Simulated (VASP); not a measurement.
# W2Cl3 (P6/mmm) in VASP: further runs

W2Cl3 is run at these levels: PBE; tasks: single point.

Program: VASP 6.6.1. These are calculated values, not measurements. Logs are shortened: lines on timing, memory, paths and dates and some standing lists are left out, and cuts for length are marked.

## (1) The cell of the first run

It takes space group P6/mmm (No. 191, hexagonal). The conventional cell has a = 4.879 Å, b = 4.879 Å, c = 4.730 Å, α = 90.00°, β = 90.00°, γ = 120.00°. Within 3.1 Å of W (site symmetry -6m2) lie 5 Cl at 2.36 to 2.82 Å and 3 W at 2.82 Å. Cl (site symmetry -6m2) has 2 W at 2.36 Å and 3 Cl at 2.82 Å within 3.1 Å. Cl (site symmetry 6/mmm) has 6 W at 2.82 Å and 12 Cl at 3.68 Å within 3.7 Å.

The cell was generated, and may not be a known phase.

## (2) Single point, PBE

Contents of INCAR:

```
SYSTEM = W2Cl3
PREC     = Accurate       ! precision mode
ENCUT    = 500            ! plane-wave cutoff, eV
EDIFF    = 1E-6           ! SCF threshold, eV
ISMEAR   = 0              ! smearing method
SIGMA    = 0.2            ! smearing width, eV
LREAL    = .FALSE.        ! projectors in reciprocal space
LASPH    = .TRUE.         ! aspherical terms in the spheres
NELM     = 120            ! most SCF steps
ALGO     = Normal         ! electronic algorithm
ISIF     = 2              ! what is computed and relaxed
LWAVE    = .FALSE.        ! write WAVECAR
LCHARG   = .FALSE.        ! write CHGCAR
GGA      = PE             ! functional
NBANDS   = 32             ! bands
GGA_COMPAT= .FALSE.
```

Contents of KPOINTS:

```
Automatic mesh
0
G
  4 4 3
  0 0 0
```

Contents of POSCAR:

```
W2Cl3
1.0
    4.8786947062      0.0000000000      0.0000000000
   -2.4393473531      4.2250735529      0.0000000000
    0.0000000000      0.0000000000      4.7297135876
W Cl
2 3
Direct
    0.3333333333      0.6666666667      0.0000000000
    0.6666666667      0.3333333333      0.0000000000
    0.3333333333      0.6666666667      0.5000000000
    0.6666666667      0.3333333333      0.5000000000
    0.0000000000      0.0000000000      0.0000000000
```

Potentials or basis: VASP PAW PBE potentials, release 64 (W_sv, Cl).

Run with:

```
> cat potpaw_PBE.64/W_sv/POTCAR potpaw_PBE.64/Cl/POTCAR > POTCAR
> mpirun -np 1 vasp_std > vasp.out
```

OUTCAR:

```text
SYSTEM = W2Cl3
   PREC = Accurate
   ENCUT = 500
   EDIFF = 1E-6
   ISMEAR = 0
   LREAL = .FALSE.
   LASPH = .TRUE.
   NELM = 120
   ISIF = 2
   GGA = PE

 ion  position               nearest neighbor table
   1  0.333  0.667  0.000-   3 2.36   3 2.36   5 2.82   2 2.82   2 2.82   5 2.82   5 2.82   2 2.82

   2  0.667  0.333  0.000-   4 2.36   4 2.36   5 2.82   1 2.82   1 2.82   5 2.82   5 2.82   1 2.82

   3  0.333  0.667  0.500-   1 2.36   1 2.36
   4  0.667  0.333  0.500-   2 2.36   2 2.36
   5  0.000  0.000  0.000-   1 2.82   2 2.82   2 2.82   1 2.82   2 2.82   1 2.82

  LATTYP: Found a hexagonal cell.
 ALAT       =     4.8786947062
 C/A-ratio  =     0.9694629142

  Lattice vectors:

 A1 = (   4.8786947062,   0.0000000000,   0.0000000000)
 A2 = (  -2.4393473531,   4.2250735529,   0.0000000000)
 A3 = (   0.0000000000,   0.0000000000,   4.7297135876)

Analysis of symmetry for initial positions (statically):
=====================================================================
 Subroutine PRICEL returns:
 Original cell was already a primitive cell.

 Routine SETGRP: Setting up the symmetry group for a
 hexagonal supercell.

 Subroutine GETGRP returns: Found 24 space group operations
 (whereof 24 operations were pure point group operations)
 out of a pool of 24 trial point group operations.

The static configuration has the point symmetry D_6h.

Analysis of symmetry for dynamics (positions and initial velocities):
=====================================================================
 Subroutine PRICEL returns:
 Original cell was already a primitive cell.

 Routine SETGRP: Setting up the symmetry group for a
 hexagonal supercell.

 Subroutine GETGRP returns: Found 24 space group operations
 (whereof 24 operations were pure point group operations)
 out of a pool of 24 trial point group operations.

The dynamic configuration has the point symmetry D_6h.

 Subroutine INISYM returns: Found 24 space group operations
 (whereof 24 operations are pure point group operations),
 and found     1 'primitive' translations

----------------------------------------------------------------------------------------

                                     Primitive cell

  volume of cell :      97.4928

  direct lattice vectors                    reciprocal lattice vectors
     4.878694706  0.000000000  0.000000000     0.204972859  0.118341135  0.000000000
    -2.439347353  4.225073553  0.000000000     0.000000000  0.236682270  0.000000000
     0.000000000  0.000000000  4.729713588     0.000000000  0.000000000  0.211429293

  length of vectors
     4.878694706  4.878694706  4.729713588     0.236682270  0.236682270  0.211429293

  position of ions in fractional coordinates (direct lattice)
     0.333333333  0.666666667  0.000000000
     0.666666667  0.333333333  0.000000000
     0.333333333  0.666666667  0.500000000
     0.666666667  0.333333333  0.500000000
     0.000000000  0.000000000  0.000000000

  ion indices of the primitive-cell ions
   primitive index   ion index
                 1           1
                 2           2
                 3           3
                 4           4
                 5           5

----------------------------------------------------------------------------------------

 KPOINTS: Automatic mesh

Automatic generation of k-mesh.
 Grid dimensions read from file:
 generate k-points for:    4    4    3

 Generating k-lattice:

  Cartesian coordinates                     Fractional coordinates (reciprocal lattice)
     0.051243215  0.029585284  0.000000000     0.250000000  0.000000000  0.000000000
     0.000000000  0.059170568  0.000000000     0.000000000  0.250000000  0.000000000
     0.000000000  0.000000000  0.070476431     0.000000000  0.000000000  0.333333333

  Length of vectors
     0.059170568  0.059170568  0.070476431

  Shift w.r.t. Gamma in fractional coordinates (k-lattice)
     0.000000000  0.000000000  0.000000000

 Subroutine IBZKPT returns following result:
 ===========================================

 Found      8 irreducible k-points:

 Following reciprocal coordinates:
            Coordinates               Weight
  0.000000  0.000000  0.000000      1.000000
  0.250000  0.000000  0.000000      6.000000
  0.500000  0.000000  0.000000      3.000000
  0.250000  0.250000  0.000000      6.000000
  0.000000  0.000000  0.333333      2.000000
  0.250000  0.000000  0.333333     12.000000
  0.500000  0.000000  0.333333      6.000000
  0.250000  0.250000  0.333333     12.000000
   k-points           NKPTS =      8   k-points in BZ     NKDIM =      8   number of bands    NBANDS=     32
   number of dos      NEDOS =    301   number of ions     NIONS =      5
   total plane-waves  NPLWV =  46656
   dimension x,y,z NGX =    36 NGY =   36 NGZ =   36
   dimension x,y,z NGXF=    72 NGYF=   72 NGZF=   72
   ions per type =               2   3
   NGX,Y,Z   is equivalent  to a cutoff of  12.27, 12.27, 12.65 a.u.
   NGXF,Y,Z  is equivalent  to a cutoff of  24.53, 24.53, 25.31 a.u.
 SYSTEM =  W2Cl3
   PREC   = accura    normal or accurate (medium, high low for compatibility)
   ISTART =      0    job   : 0-new  1-cont  2-samecut
   ICHARG =      2    charge: 1-file 2-atom 10-const
   ISPIN  =      1    spin polarized calculation?
   LNONCOLLINEAR =      F non collinear calculations
   LSORBIT =      F    spin-orbit coupling
   LASPH  =      T    aspherical Exc in radial PAW
   ENCUT  =  500.0 eV  36.75 Ry    6.06 a.u.   8.89  8.89  8.62*2*pi/ulx,y,z
   NELM   =    120;   NELMIN=  2; NELMDL= -5     # of ELM steps
   EDIFF  = 0.1E-05   stopping-criterion for ELM
   LREAL  =      F    real-space projection
   EDIFFG = 0.1E-04   stopping-criterion for IOM
   NSW    =      0    number of steps for IOM
   IBRION =     -1    ionic relax: 0-MD 1-quasi-New 2-CG
   NFREE  =      0    steps in history (QN), initial steepest desc. (CG)
   ISIF   =      2    stress and relaxation
   ISYM   =      2    0-nonsym 1-usesym 2-fastsym
   POTIM  = 0.5000    time-step for ionic-motion
   TEBEG  =    0.0;   TEEND  =   0.0 temperature during run
   PSTRESS=    0.0 pullay stress
   NELECT =      49.0000    total number of electrons
   NUPDOWN=      -1.0000    fix difference up-down
   EMIN   =  10.00;   EMAX   =-10.00  energy-range for DOS
   EFERMI =   0.00;   METHOD = LEGACY
   ISMEAR =     0;   SIGMA  =   0.20  broadening in eV -4-tet -1-fermi 0-gaus
   EFERMI_NEDOS =   21; number of points for ismear=-14 and -15
   IALGO  =     38    algorithm
   IMIX   =      4    mixing-type and parameters
     AMIX     =   0.40;   BMIX     =  1.00
     AMIX_MAG =   1.60;   BMIX_MAG =  1.00
  volume/ion in A,a.u.               =      19.50       131.58
  Fermi-wavevector in a.u.,A,eV,Ry     =   1.301615  2.459696 23.051019  1.694202
  Thomas-Fermi vector in A             =   2.432737
   LORBIT       =      0    0 simple, 1 ext, 2 COOP (PROOUT), +10 PAW based schemes
   GGA     = PE    functional components
   LHFCALC =     F    Hartree Fock is set to
   AEXX    =    0.0000 exact exchange contribution
   IVDW    =     0    specifies the selected vdW correction
   LEPSILON=     F    determine dielectric tensor
   LRPA    =     F    only Hartree local field effects (RPA)
 non-spin polarized calculation
 Gauss-broadening in eV      SIGMA  =   0.20
  energy-cutoff  :      500.00
  volume of cell :       97.49
 maximum number of plane-waves:      2483
 NGX is ok and might be reduce to    36

 number of electron      49.0000002 magnetization

 Free energy of the ion-electron system (eV)
  ---------------------------------------------------
  ext. energy  EPLUGINS =         0.00000000
  ---------------------------------------------------
  free energy    TOTEN  =       -29.35143273 eV

  energy without entropy =      -29.24697173  energy(sigma->0) =      -29.29920223

 E-fermi :   6.5828     XC(G=0): -10.6582

 val. band max:        6.5333138869   @ k =   0.2500   0.0000   0.3333
 cond. band min:       6.6019154230   @ k =   0.2500   0.2500   0.0000
 fundamental gap:      0.0686015361
 Fermi energy:         6.5828335885

 k-point     1 :       0.0000    0.0000    0.0000
  band No.  band energies     occupation
      1     -67.7430      2.00000
      2     -67.6834      2.00000
      3     -32.3240      2.00000
      4     -32.2207      2.00000
      5     -31.9539      2.00000
      6     -31.9539      2.00000
[... 24 lines left out ...]
     31       9.4430      0.00000
     32      11.9932      0.00000

 k-point     2 :       0.2500    0.0000    0.0000
  band No.  band energies     occupation
      1     -67.7354      2.00000
      2     -67.6910      2.00000
      3     -32.3109      2.00000
      4     -32.2339      2.00000
      5     -31.9724      2.00000
      6     -31.9098      2.00000
[... 24 lines left out ...]
     31       8.7375      0.00000
     32      11.6964      0.00000

 k-point     3 :       0.5000    0.0000    0.0000
  band No.  band energies     occupation
      1     -67.7232      2.00000
      2     -67.7033      2.00000
      3     -32.2897      2.00000
      4     -32.2552      2.00000
      5     -31.9895      2.00000
      6     -31.8489      2.00000
[... 24 lines left out ...]
     31       9.0070      0.00000
     32      11.4485      0.00000

 k-point     4 :       0.2500    0.2500    0.0000
  band No.  band energies     occupation
      1     -67.7232      2.00000
      2     -67.7033      2.00000
      3     -32.2897      2.00000
      4     -32.2552      2.00000
      5     -32.0002      2.00000
      6     -31.8211      2.00000
[... 24 lines left out ...]
     31       9.7117      0.00000
     32      12.0226      0.00000

 k-point     5 :       0.0000    0.0000    0.3333
  band No.  band energies     occupation
      1     -67.7430      2.00000
      2     -67.6833      2.00000
      3     -32.3316      2.00000
      4     -32.2270      2.00000
      5     -31.9537      2.00000
      6     -31.9537      2.00000
[... 24 lines left out ...]
     31      11.2048      0.00000
     32      11.4718      0.00000

 k-point     6 :       0.2500    0.0000    0.3333
  band No.  band energies     occupation
      1     -67.7354      2.00000
      2     -67.6909      2.00000
      3     -32.3183      2.00000
      4     -32.2403      2.00000
      5     -31.9722      2.00000
      6     -31.9096      2.00000
[... 24 lines left out ...]
     31      11.2510      0.00000
     32      12.2360      0.00000

 k-point     7 :       0.5000    0.0000    0.3333
  band No.  band energies     occupation
      1     -67.7231      2.00000
      2     -67.7033      2.00000
      3     -32.2968      2.00000
      4     -32.2619      2.00000
      5     -31.9893      2.00000
      6     -31.8487      2.00000
[... 24 lines left out ...]
     31      11.8695      0.00000
     32      12.1305      0.00000

 k-point     8 :       0.2500    0.2500    0.3333
  band No.  band energies     occupation
      1     -67.7232      2.00000
      2     -67.7033      2.00000
      3     -32.2968      2.00000
      4     -32.2619      2.00000
      5     -32.0000      2.00000
      6     -31.8210      2.00000
[... 24 lines left out ...]
     31      11.2626      0.00000
     32      12.0533      0.00000

------------------------ aborting loop because EDIFF is reached ----------------------------------------

  FORCE on cell =-STRESS in cart. coord.  units (eV):
  Direction    XX          YY          ZZ          XY          YZ          ZX
  --------------------------------------------------------------------------------------
  -------------------------------------------------------------------------------------
  Total        0.0571551      0.0571551      0.0781391      0.0000000     -0.0000000      0.0000000
  in kB        0.9392751      0.9392751      1.2841212      0.0000000     -0.0000000      0.0000000
  external PRESSURE =       1.0542238 kB  Pullay stress =       0.0000000 kB

 VOLUME and BASIS-vectors are now :
 -----------------------------------------------------------------------------
  energy-cutoff  :      500.00
  volume of cell :       97.49
      direct lattice vectors                 reciprocal lattice vectors
     4.878694706  0.000000000  0.000000000     0.204972859  0.118341135  0.000000000
    -2.439347353  4.225073553  0.000000000     0.000000000  0.236682270  0.000000000
     0.000000000  0.000000000  4.729713588     0.000000000  0.000000000  0.211429293

 POSITION                                       TOTAL-FORCE (eV/Angst)
 -----------------------------------------------------------------------------------
     -0.00000      2.81672      0.00000         0.000000      0.000000      0.000000
      2.43935      1.40836      0.00000         0.000000     -0.000000      0.000000
     -0.00000      2.81672      2.36486        -0.000000     -0.000000      0.000000
      2.43935      1.40836      2.36486         0.000000      0.000000      0.000000
      0.00000      0.00000      0.00000         0.000000     -0.000000      0.000000
 -----------------------------------------------------------------------------------
    total drift:                                0.000000      0.000000      0.000000

  FREE ENERGIE OF THE ION-ELECTRON SYSTEM (eV)
  ---------------------------------------------------
  free  energy   TOTEN  =       -29.3514327322 eV

  energy  without entropy=      -29.2469717324  energy(sigma->0) =      -29.29920223
```

Run time: 22 s. Hardware: 1 thread of Intel Xeon 8481C, shared host; peak memory 0.21 GiB.

Results:

```
Free energy            : -29.3514 eV
Pressure               : 0.1 GPa
Band gap on the k mesh : zero (an odd number of electrons rules out a gap without spin polarisation)
```

Levels at points of the mesh, in eV from the Fermi level:
| k point | band 22 | band 23 | band 24 | band 25 | band 26 | band 27 | band 28 | band 29 |
| --- | --- | --- | --- | --- | --- | --- | --- | --- |
| (0.00, 0.00, 0.00) | -1.84 | -1.84 | -0.40 | -0.40 | 0.34 | 0.34 | 0.70 | 1.48 |
| (0.50, 0.00, 0.00) | -2.27 | -0.96 | -0.61 | 0.06 | 0.09 | 1.05 | 1.09 | 1.16 |

Caveat: the k points lie up to 0.44 Å⁻¹ apart, too coarse for converged energies and pressures of a metal; spin-orbit coupling is left out, which moves the levels of the heavy elements; an odd number of electrons without spin polarisation forces a metal; a magnetic or distorted state may lie lower.

## (3) Single point, PBE

This run uses another cell than the first one, of 26.60 Å³/atom.

Contents of INCAR:

```
PREC = Accurate
ENCUT = 500
EDIFF = 1E-6
ISMEAR = 0
SIGMA = 0.2
LREAL = F
LASPH = T
NELM = 120
ALGO = Normal
ISIF = 2
LWAVE = F
LCHARG = T
GGA = PE
LELF = T
LVHAR = T
NBANDS = 32
GGA_COMPAT = F
```

Contents of KPOINTS:

```
Automatic mesh
0
Gamma
  4 4 3
```

Contents of POSCAR:

```
W2Cl3
1.0
    5.7061701595      0.0000000000      0.0000000000
   -2.8530850798      4.9416883165      0.0000000000
    0.0000000000      0.0000000000      4.7174724884
W Cl
2 3
Direct
    0.0000000000      0.0000000000      0.5000000000
    0.0000000000      0.0000000000      0.0000000000
    0.5000000000      0.0000000000      0.5000000000
    0.0000000000      0.5000000000      0.5000000000
    0.5000000000      0.5000000000      0.5000000000
```

Potentials or basis: VASP PAW PBE potentials, release 64 (W_sv, Cl).

Run with:

```
> cat potpaw_PBE.64/W_sv/POTCAR potpaw_PBE.64/Cl/POTCAR > POTCAR
> mpirun -np 1 vasp_std > vasp.out
```

Run time: 37 s. Hardware: 1 thread of Intel Xeon 8481C, shared host; peak memory 0.25 GiB.

Results (log left out):

| Property | Result |
| --- | --- |
| Free energy | -23.4128 eV |
| Pressure | 0.3 GPa |
| Band gap on the k mesh | zero (an odd number of electrons rules out a gap without spin polarisation) |

Stress tensor (GPa, compression positive):
```
0.09 0.00 0.00
0.00 0.09 0.00
0.00 0.00 0.81
```

Levels at points of the mesh, in eV from the Fermi level:
| k point | band 22 | band 23 | band 24 | band 25 | band 26 | band 27 |
| --- | --- | --- | --- | --- | --- | --- |
| (0.00, 0.00, 0.00) | -1.47 | -0.84 | -0.84 | 0.14 | 0.14 | 0.88 |
| (0.50, 0.00, 0.00) | -1.70 | -0.85 | -0.24 | 0.17 | 0.30 | 0.92 |

Caveat: the k points lie up to 0.44 Å⁻¹ apart, too coarse for converged energies and pressures of a metal; spin-orbit coupling is left out, which moves the levels of the heavy elements; an odd number of electrons without spin polarisation forces a metal; a magnetic or distorted state may lie lower.

The gap in the log of VASP goes by the Fermi energy; the results here count the filled bands.